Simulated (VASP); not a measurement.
# PrScO: relaxation of shape and atoms at fixed volume with PBE

PrScO:

```
CELL_PARAMETERS angstrom
3.58592 0.00000 0.00000
0.00000 3.58592 0.00000
0.00000 0.00000 4.13193
ATOMIC_POSITIONS crystal
Pr 0.00000 0.00000 0.50000
Sc 0.50000 0.50000 0.00000
O 0.50000 0.50000 0.50000
```

```json
{"Program": "VASP 6.6.1", "Task": "relaxation of shape and atoms at fixed volume", "Functional": "PBE", "Potentials or basis": "VASP PAW PBE potentials, release 64 (Pr_3, Sc_sv, O), 4f in core", "Cutoff": "600 eV", "k mesh": "10 × 10 × 8", "Occupations": "gaussian, width 0.1 eV", "Spin": "no spin polarisation", "Dipole correction": "no", "Further INCAR settings": "ALGO = Normal; EDIFF = 1e-07; IBRION = 2; EDIFFG = -0.01; NSW = 50; ISIF = 4"}
```

```
Energy gained by relaxing : 1.1 meV/atom
Ionic steps               : 3
Pressure after relaxing   : 10.3 GPa
Band gap on the k mesh    : zero (bands 14 and 15 overlap by 1.75 eV)
```

The path:
| step | energy change (eV) | largest force (eV/Å) | pressure (GPa) | volume (Å³) |
| --- | --- | --- | --- | --- |
| 1 | 0.0000 | 0.0000 | 10.63 | 53.13 |
| 2 | -0.0032 | 0.0000 | 10.21 | 53.13 |
| 3 | -0.0034 | 0.0000 | 10.28 | 53.13 |

Final structure:
```cif
data_structure
_symmetry_space_group_name_H-M 'P 1'
_symmetry_Int_Tables_number 1
_cell_length_a 3.5722
_cell_length_b 3.5722
_cell_length_c 4.1637
_cell_angle_alpha 90.000
_cell_angle_beta 90.000
_cell_angle_gamma 90.000
_cell_volume 53.13
loop_
_atom_site_label
_atom_site_type_symbol
_atom_site_fract_x
_atom_site_fract_y
_atom_site_fract_z
_atom_site_occupancy
Pr1 Pr 0.00000 0.00000 0.50000 1
Sc1 Sc 0.50000 0.50000 0.00000 1
O1 O 0.50000 0.50000 0.50000 1
```

Levels at points of the mesh, in eV from the Fermi level:
| k point | band 12 | band 13 | band 14 | band 15 | band 16 | band 17 |
| --- | --- | --- | --- | --- | --- | --- |
| (0.00, 0.00, 0.00) | -4.43 | -3.65 | -2.02 | 1.07 | 1.07 | 2.12 |
| (0.50, 0.00, 0.00) | -4.92 | -1.16 | -0.39 | 1.17 | 1.92 | 2.13 |
| (0.50, 0.50, 0.00) | -4.29 | -1.57 | -1.07 | -1.07 | 3.02 | 3.27 |
| (0.00, 0.00, 0.50) | -4.74 | -1.45 | -0.76 | 0.18 | 2.41 | 2.43 |
| (0.50, 0.00, 0.50) | -6.25 | -1.90 | 0.54 | 1.52 | 1.75 | 3.31 |
| (0.50, 0.50, 0.50) | -4.61 | -1.02 | -1.02 | 0.56 | 2.62 | 2.62 |

It took 3.1 min on 1 thread of AMD EPYC 9R14 (Zen 4) (shared host), peak memory 0.25 GiB.

Caveat: spin-orbit coupling is left out, which moves the levels of the heavy elements; the 4f electrons are frozen in the core, so they carry no moment and show no levels; the run has no spin polarisation. With open d or f shells a metallic result of PBE can be an artefact of self-interaction; +U or a hybrid may open a gap.
